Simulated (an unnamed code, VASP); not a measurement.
**Si3C2 in VASP and in the unnamed code**

The input INCAR:

```
  PREC = Accurate
  ENCUT = 600
  EDIFF = 1E-6
  ISMEAR = 0
  SIGMA = 0.1
  LREAL = F
  LASPH = T
  NELM = 80
  ALGO = Normal
  ISIF = 3
  LWAVE = F
  LCHARG = F
  GGA = PE
  IBRION = 2
  NSW = 90
  EDIFFG = -0.04
```

Contents of KPOINTS:

```
Automatic mesh
0
Gamma
  6 6 1
```

File POSCAR:

```
Si3C2
1.0
    2.7243899600      0.0000000000      0.0000000000
   -1.3621949800      2.3593909200      0.0000000000
    0.0000000000      0.0000000000     22.1585041900
Si C
6 4
Direct
    0.3333333300      0.6666666700      0.4000000000
    0.3333333300      0.6666666700      0.6000000000
    0.6666666700      0.3333333300      0.9000000000
    0.6666666700      0.3333333300      0.1000000000
    0.6666666700      0.3333333300      0.3000000000
    0.6666666700      0.3333333300      0.7000000000
    0.3333333300      0.6666666700      0.8000000000
    0.3333333300      0.6666666700      0.0000000000
    0.3333333300      0.6666666700      0.2000000000
    0.6666666700      0.3333333300      0.5000000000
```

Input for the unnamed code:

```yaml
crystal:
  lattice:
    - [2.72438996, 0.0, 0.0]
    - [-1.36219498, 2.35939092, 0.0]
    - [0.0, 0.0, 22.15850419]
  atoms:
    - { symbol: Si, position: [0.33333333, 0.66666667, 0.4] }
    - { symbol: Si, position: [0.33333333, 0.66666667, 0.6] }
    - { symbol: Si, position: [0.66666667, 0.33333333, 0.9] }
    - { symbol: Si, position: [0.66666667, 0.33333333, 0.1] }
    - { symbol: Si, position: [0.66666667, 0.33333333, 0.3] }
    - { symbol: Si, position: [0.66666667, 0.33333333, 0.7] }
    - { symbol: C, position: [0.33333333, 0.66666667, 0.8] }
    - { symbol: C, position: [0.33333333, 0.66666667, 0.0] }
    - { symbol: C, position: [0.33333333, 0.66666667, 0.2] }
    - { symbol: C, position: [0.66666667, 0.33333333, 0.5] }
basis:
  ecutwfc: 420
kpoints:
  mp_grid: { grid: [6, 6, 1] }
hamiltonian:
  xc: pbe
scf:
  occupations: { method: gaussian, width: 0.1 }
  lower_state_search: "off"
output:
  forces: true
  stress: true
  eigenvalues: true
relax:
  adjacent_minimum: "off"
  f_tol: 0.04
  max_steps: 70
  cell: { stress_tol: 0.4 }
```

Alike in both runs: task relaxation of cell and atoms; functional PBE; k mesh 6 × 6 × 1; occupations gaussian, width 0.1 eV; no spin polarisation.

|  | VASP | unnamed code |
| --- | --- | --- |
| version | VASP 6.6.1 | unnamed code |
| potentials or method | VASP PAW PBE potentials, release 64 (Si, C), cutoff 600 eV | scalar-relativistic, plane waves, PAW |
| valence electrons in the cell | 40 | 40 |

|  | VASP | unnamed code | unnamed code less VASP |
| --- | --- | --- | --- |
| gap on the k mesh at the Fermi level, each at its own relaxed structure (eV) | none | none | - |
| relaxed volume (Å³/atom) | 10.52 | 10.51 | -0.003 |
| relaxed cell length with the largest relative difference (Å) | 14.220 | 14.256 | +0.0357 |

A gap of «none» marks a metal or a gap that the smearing closes.

The k mesh is coarse, so the values compare programs but aren't converged. Noted on VASP's run: the volume moved by over 15 %.

Run times:

|  | VASP | unnamed code |
| --- | --- | --- |
| wall time | not given | 49 s |
| run on | 1 core | 1 thread |
| processor | Intel Xeon 6975P-C (Granite Rapids) | Intel Xeon at 2.7 GHz |
| launch command | `mpirun -np 1 vasp_std > vasp.out` | `dft run input.yaml --threads 1 --pin off --max-ram 2560MiB --backend cpu --events-out ev --progress --plain --runs-dir out` |

Each run was timed once on a host shared with other jobs, which can slow it. The unnamed code's time covers its whole relaxation, of 15 steps. The unnamed code was a development build. These times show the scale of the cost.
